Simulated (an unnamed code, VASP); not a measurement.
## One calculation of CdF2, two programs

Contents of POSCAR:

```
CdF2
1.0
    0.0000000000      2.6940000000      2.6131800000
    2.6940000000      0.0000000000      2.6131800000
    2.6940000000      2.6940000000      0.0000000000
Cd F
1 2
Direct
    0.0000000000      0.0000000000      0.0000000000
    0.2500000000      0.2500000000      0.2500000000
    0.7500000000      0.7500000000      0.7500000000
```

File INCAR.step1:

```
PREC     = Accurate       # precision mode
ENCUT    = 770            # plane-wave cutoff, eV
ISMEAR   = 0              # smearing method
SIGMA    = 0.05           # smearing width, eV
LREAL    = F              # projectors in reciprocal space
LASPH    = T              # aspherical terms in the spheres
NELM     = 120            # most SCF steps
NBANDS   = 24             # bands
GGA      = PE             # functional
ALGO     = Normal         # electronic algorithm
EDIFF    = 1E-5           # SCF threshold, eV
LWAVE    = T              # write WAVECAR
LCHARG   = F              # write CHGCAR
GGA_COMPAT= F
```

File INCAR.step2:

```
PREC     = Accurate       # precision mode
ENCUT    = 770            # plane-wave cutoff, eV
EDIFF    = 1E-6           # SCF threshold, eV
ISMEAR   = 0              # smearing method
SIGMA    = 0.05           # smearing width, eV
LREAL    = F              # projectors in reciprocal space
LASPH    = T              # aspherical terms in the spheres
NELM     = 120            # most SCF steps
ALGO     = Normal         # electronic algorithm
ISIF     = 2              # what is computed and relaxed
LWAVE    = F              # write WAVECAR
LCHARG   = F              # write CHGCAR
METAGGA  = R2SCAN         # meta-GGA
LMIXTAU  = T            
NBANDS   = 24             # bands
ISTART   = 1            
GGA_COMPAT= F
```

File KPOINTS:

```
Automatic mesh
0
Gamma
  8 8 8
```

Input for the unnamed code:

```yaml
crystal:
  lattice:
    - [0.0, 2.694, 2.61318]
    - [2.694, 0.0, 2.61318]
    - [2.694, 2.694, 0.0]
  atoms:
    - { symbol: Cd, position: [0.0, 0.0, 0.0] }
    - { symbol: F, position: [0.25, 0.25, 0.25] }
    - { symbol: F, position: [0.75, 0.75, 0.75] }
basis:
  ecutwfc: 500
kpoints:
  mp_grid: { grid: [8, 8, 8] }
hamiltonian:
  xc: r2scan
scf:
  occupations: { method: gaussian, width: 0.05 }
output:
  forces: true
  stress: true
  eigenvalues: true
```

Change from the starting cell: strain +0.000 along x and y, -0.030 along z, atoms carried along.

Alike in both runs: task single point; functional r2SCAN; k mesh 8 × 8 × 8; occupations gaussian, width 0.05 eV; no spin polarisation.

|  | VASP | unnamed code |
| --- | --- | --- |
| version | VASP 6.6.1 | unnamed code |
| potentials or method | VASP PAW PBE potentials, release 64 (Cd_sv_GW, F) | scalar-relativistic, plane waves, PAW |
| plane-wave cutoff (eV) | 770 | 500 |
| valence electrons in the cell | 34 | 34 |

The unnamed code gave:

* gap on the k mesh at the Fermi level (eV): 3.87
* least direct gap on the mesh (eV): 4.34
* pressure (GPa): 3.7
* traceless stress, the component that is largest in VASP (GPa): 2.44

Task: What did VASP give for the same quantities?

Result: gap on the k mesh at the Fermi level (eV): 3.87; least direct gap on the mesh (eV): 4.34; pressure (GPa): 3.3; traceless stress, the component that is largest in VASP (GPa): 2.46.

VASP's potentials were made for PBE, not for r2SCAN.

How long it took:

|  | unnamed code | VASP |
| --- | --- | --- |
| wall time | 6.8 s | not given |
| run on | 1 thread | 1 core |
| processor | not recorded | Intel Xeon 6975P-C (Granite Rapids) |
| launch command | `dft run input.yaml --threads 1 --pin off --max-ram 1228MiB --backend cpu --events-out ev --progress --plain --runs-dir out` | `mpirun -np 1 vasp_std > vasp.out` |

Each run was timed once on a shared host, so it is rough. A time includes anything else that the run computed. The unnamed code was a development build.
